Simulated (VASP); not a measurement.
## Ga2SbN3: single point with PBE

The system is Ga2SbN3.

```
Ga Sb N
1.0
     1.93574   -6.26096    0.00000
     1.93574    6.26096    0.00000
     0.00000    0.00000    3.43444
Ga Sb N
2 1 3
Direct
  0.66535 0.33465 0.00000
  0.33465 0.66535 0.00000
  0.00000 0.00000 0.50000
  0.17168 0.82832 0.00000
  0.82832 0.17168 0.00000
  0.50000 0.50000 0.00000
```

The cell was generated, and may not be a known phase.

- Program: VASP 6.6.1
- Task: single point
- Functional: PBE
- Potentials or basis: VASP PAW PBE potentials, release 64 (Ga_d, Sb, N)
- Cutoff: 600 eV
- k mesh: 3 × 3 × 3
- Occupations: gaussian, width 0.15 eV
- Spin: no spin polarisation
- Dipole correction: no
- Further INCAR settings: ALGO = Normal; EDIFF = 1e-06; NBANDS = 32

- Pressure: -0.6 GPa
- Largest force: 0.018 eV/Å
- Band gap on the k mesh: 0.46 eV (least direct gap 0.79 eV)

Forces on the atoms (eV/Å):
```
Ga   0.000 -0.018  0.000
Ga   0.000  0.018  0.000
Sb   0.000  0.000  0.000
N    0.000  0.015  0.000
N    0.000 -0.015  0.000
N    0.000  0.000  0.000
```

Stress tensor (GPa, compression positive):
```
-0.72  0.00  0.00
 0.00 -0.16  0.00
 0.00  0.00 -0.83
```

Levels at points of the mesh, in eV from the valence-band top:
| k point | band 21 | band 22 | band 23 | band 24 | band 25 | band 26 |
| --- | --- | --- | --- | --- | --- | --- |
| (0.00, 0.00, 0.00) | -1.14 | -0.98 | -0.45 | 0.46 | 1.53 | 2.79 |

Wall time 38 s on 1 thread of Intel Xeon 8481C, with other jobs on the host, peak memory 0.27 GiB.

Caveat: the k points lie up to 0.61 Å⁻¹ apart; semilocal functionals underestimate gaps, and a narrow one can read as zero; spin-orbit coupling is left out, which moves the levels of the heavy elements. A k mesh can miss the band edges.
